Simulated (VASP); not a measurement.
A run of VASP 6.6.1:

File POSCAR:

```
Os
1.0
   -1.5356926492      1.5356926492      1.5356926492
    1.5356926492     -1.5356926492      1.5356926492
    1.5356926492      1.5356926492     -1.5356926492
Os
1
Direct
    0.0000000000      0.0000000000      0.0000000000
```

File INCAR.step1:

```
ALGO = Normal ; EDIFF = 1E-4
ENCUT = 520 ; GGA = PE
GGA_COMPAT = False ; ISMEAR = -1
LASPH = True ; LCHARG = False
LMAXMIX = 4 ; LNONCOLLINEAR = True
LREAL = False ; LSORBIT = True
LWAVE = True ; MAGMOM = 0 0 0
NBANDS = 19 ; NELM = 150
PREC = Accurate ; SIGMA = 0.1
```

The input INCAR.step2:

```
ALGO = Normal ; EDIFF = 1E-6
ENCUT = 520 ; GGA_COMPAT = False
ISIF = 2 ; ISMEAR = -1
ISTART = 1 ; LASPH = True
LCHARG = False ; LMAXMIX = 4
LMIXTAU = True ; LNONCOLLINEAR = True
LORBIT = 11 ; LORBMOM = True
LREAL = False ; LSORBIT = True
LWAVE = False ; MAGMOM = 0 0 0
METAGGA = R2SCAN ; NBANDS = 19
NELM = 150 ; PREC = Accurate
SIGMA = 0.1
```

Contents of KPOINTS:

```
k-points
0
Gamma
  14 14 14
```

Potentials or basis: VASP PAW PBE potentials, release 64 (Os).

Run with:

```bash
$ cat potpaw_PBE.64/Os/POTCAR > POTCAR
$ cp INCAR.step1 INCAR
$ mpirun -np 1 vasp_ncl > vasp.out
$ cp INCAR.step2 INCAR
$ mpirun -np 1 vasp_ncl > vasp.out
```

Hardware: 1 thread of Intel Xeon 8481C, on a shared host.

Estimate the wall time of this run.

It took 3.1 min on 1 thread of Intel Xeon 8481C, with other jobs on the host, peak memory 0.21 GiB. Counts: k points 104.
